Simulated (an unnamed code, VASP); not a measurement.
**WC: VASP beside the unnamed code**

POSCAR

```
WC
1.0
    0.0000000000      2.1926840000      2.1926840000
    2.1926840000      0.0000000000      2.1926840000
    2.1926840000      2.1926840000      0.0000000000
W C
1 1
Direct
   -0.1410870042      0.0000000000      0.0000000000
    0.5000000000      0.5000000000      0.5000000000
```

File INCAR.step1:

```
SYSTEM = WC
  PREC = Accurate
  ENCUT = 520
  ISMEAR = 0
  SIGMA = 0.15
  LREAL = .False.
  LASPH = .True.
  NELM = 100
  NBANDS = 16
  GGA = PE
  ALGO = Normal
  EDIFF = 1E-4
  LWAVE = .True.
  LCHARG = .False.
```

The input INCAR.step2:

```
SYSTEM = WC
  PREC = Accurate
  ENCUT = 520
  EDIFF = 1E-6
  ISMEAR = 0
  SIGMA = 0.15
  LREAL = .False.
  LASPH = .True.
  NELM = 100
  ALGO = Normal
  ISIF = 2
  LWAVE = .False.
  LCHARG = .False.
  METAGGA = R2SCAN
  LMIXTAU = .True.
  NBANDS = 16
  ISTART = 1
```

KPOINTS

```
regular mesh
0
Gamma
  18 18 18
  0 0 0
```

Input for the unnamed code:

```yaml
crystal:
  lattice:
    - [0.0, 2.192684, 2.192684]
    - [2.192684, 0.0, 2.192684]
    - [2.192684, 2.192684, 0.0]
  atoms:
    - { symbol: W, position: [-0.1410870042, 0.0, 0.0] }
    - { symbol: C, position: [0.5, 0.5, 0.5] }
basis:
  ecutwfc: 500
kpoints:
  mp_grid: { grid: [18, 18, 18] }
hamiltonian:
  xc: r2scan
scf:
  occupations: { method: gaussian, width: 0.15 }
output:
  forces: true
  stress: true
  eigenvalues: true
```

Change from the starting cell: all W atoms moved +0.438 Å, as atom 1 towards its neighbour atom 1 (W) at 3.101 Å.

Alike in both runs: task single point; functional r2SCAN; k mesh 18 × 18 × 18; occupations gaussian, width 0.15 eV; no spin polarisation.

|  | VASP | unnamed code |
| --- | --- | --- |
| version | VASP 6.6.1 | unnamed code |
| potentials or method | VASP PAW PBE potentials, release 64 (W_sv, C) | scalar-relativistic, plane waves, PAW |
| plane-wave cutoff (eV) | 520 | 500 |
| valence electrons in the cell | 18 | 18 |

The unnamed code gave:

* gap on the k mesh at the Fermi level (eV): none
* pressure (GPa): 24.1
* traceless stress, the component that is largest in VASP (GPa): -27.69
* rms of the force components (eV/Å): 2.338

What did VASP give for the same quantities?

gap on the k mesh at the Fermi level (eV): none; pressure (GPa): 26.2; traceless stress, the component that is largest in VASP (GPa): -28.35; rms of the force components (eV/Å): 2.382.

VASP's potentials were made for PBE, not for r2SCAN. Atom by atom the forces differ by 0.045 eV/Å (rms over components). A gap of «none» marks a metal or a gap that the smearing closes.

Neither program's run includes spin-orbit coupling.

How long it took:

- unnamed code: 28 s of wall time on 1 thread of an AMD EPYC 7R43 (Zen 3), started by `dft run input.yaml --threads 1 --pin off --max-ram 2560MiB --backend cpu --events-out ev --progress --plain --runs-dir out`.

Each time is that of a single run on a shared host, so it is rough. A time includes anything else that the run computed. The unnamed code was a development build.
